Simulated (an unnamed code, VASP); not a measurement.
GaSb: VASP beside the unnamed code

INCAR

```
PREC = Accurate
ENCUT = 400
EDIFF = 1E-6
ISMEAR = 0
SIGMA = 0.01
LREAL = F
LASPH = T
NELM = 120
ALGO = Normal
ISIF = 2
LWAVE = F
LCHARG = F
LDIPOL = T
IDIPOL = 3
DIPOL = 0.5 0.5 0.500
GGA = PE
IVDW = 12
NBANDS = 16
GGA_COMPAT = F
NELMDL = -8
```

KPOINTS

```
regular mesh
0
Gamma
  9 9 1
```

POSCAR

```
GaSb
1.0
    4.3580000000      0.0000000000      0.0000000000
   -2.1790000000      3.7741387097      0.0000000000
    0.0000000000      0.0000000000     28.0000000000
Ga Sb
1 1
Direct
    0.3333333333      0.6666666667      0.5053928571
    0.6666666667      0.3333333333      0.4946071429
```

Input for the unnamed code:

```yaml
crystal:
  lattice:
    - [4.358, 0.0, 0.0]
    - [-2.179, 3.7741387097, 0.0]
    - [0.0, 0.0, 28.0]
  atoms:
    - { symbol: Ga, position: [0.3333333333, 0.6666666667, 0.5053928571] }
    - { symbol: Sb, position: [0.6666666667, 0.3333333333, 0.4946071429] }
  periodic: [true, true, false]
basis:
  ecutwfc: 420
kpoints:
  mp_grid: { grid: [9, 9, 1] }
hamiltonian:
  xc: pbe
  dispersion: d3bj
scf:
  occupations: { method: gaussian, width: 0.01 }
output:
  forces: true
  stress: true
  eigenvalues: true
```

Alike in both runs: task single point; functional PBE; dispersion D3(BJ); k mesh 9 × 9 × 1; occupations gaussian, width 0.01 eV; no spin polarisation.

|  | VASP | unnamed code |
| --- | --- | --- |
| version | VASP 6.6.1 | unnamed code |
| potentials or method | VASP PAW PBE potentials, release 64 (Ga_d, Sb), cutoff 400 eV | scalar-relativistic, plane waves, PAW |
| valence electrons in the cell | 18 | 28 |

The unnamed code gave:

* gap on the k mesh at the Fermi level (eV): none
* rms of the force components (eV/Å): 0.238

Question: Which values does VASP return?

Answer: gap on the k mesh at the Fermi level (eV): none; rms of the force components (eV/Å): 0.233.

Atom by atom the forces differ by 0.005 eV/Å (rms over components). A gap of «none» marks a metal or a gap that the smearing closes. VASP's potentials hold 18 valence electrons a cell and the unnamed code's 28, so a difference there can come from the potentials and not from the codes.

Spin-orbit coupling is off throughout.

Time and hardware:

- unnamed code: 12 s of wall time on 1 thread of an Arm Neoverse V1, started by `dft run input.yaml --threads 1 --pin off --max-ram 3072MiB --backend cpu --events-out ev --progress --plain --runs-dir out`.

Each time is that of a single run on a host shared with other jobs, which can slow it. A run may also have computed things that aren't shown. The unnamed code was a development build. These times show the scale of the cost.
